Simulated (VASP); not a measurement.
Cs3N:

```
CELL_PARAMETERS angstrom
5.73526 0.00000 0.00000
-2.86763 4.96688 0.00000
0.00000 0.00000 6.05297
ATOMIC_POSITIONS crystal
Cs 0.00000 0.00000 0.50000
Cs 0.33333 0.66667 0.00000
Cs 0.66667 0.33333 0.00000
N 0.00000 0.00000 0.00000
```

The cell was generated, and may not be a known phase.

* Program: VASP 6.6.1
* Task: relaxation of cell and atoms
* Functional: PBE
* Potentials or basis: VASP PAW PBE potentials, release 64 (Cs_sv, N)
* Cutoff: 600 eV
* k mesh: 3 × 3 × 3
* Occupations: gaussian, width 0.15 eV
* Spin: no spin polarisation

At the start: pressure 1.7 GPa; volume 43.11 Å³/atom.

Task: How do energy, volume and symmetry change on relaxing?

Result: Over 7 steps the energy falls by 71.2 meV/atom and the volume is 47.78 Å³/atom (+10.8 %); space group P6/mmm (No. 191, to 0.1 Å) before and after.

Step by step:
```tsv
step	energy change (eV)	largest force (eV/Å)	pressure (GPa)	volume (Å³)
1	0.0000	0.0000	1.70	172.43
2	-0.1854	0.0000	0.40	183.94
3	-0.2446	0.0000	-0.24	193.53
4	-0.2514	0.0000	-0.42	197.41
5	-0.2519	0.0000	-0.47	198.53
6	-0.2751	0.0000	-0.32	194.70
7	-0.2849	0.0000	-0.12	191.12
```

Final structure:
```
CELL_PARAMETERS angstrom
6.25145 0.00000 0.00000
-3.12573 5.41392 0.00000
0.00000 0.00000 5.64703
ATOMIC_POSITIONS crystal
Cs 0.00000 0.00000 0.50000
Cs 0.33333 0.66667 0.00000
Cs 0.66667 0.33333 0.00000
N 0.00000 0.00000 0.00000
```

Caveat: the k points lie up to 0.39 Å⁻¹ apart in the final cell, too coarse for converged energies and pressures of a metal.

Time and hardware: the PBE cell relaxation behind this (4 atoms in its input) took 3.9 min of wall time on one MPI rank of Intel Xeon 8481C. The command was `mpirun -np 1 vasp_std > vasp.out`. The host was shared with other jobs, which can slow a run.
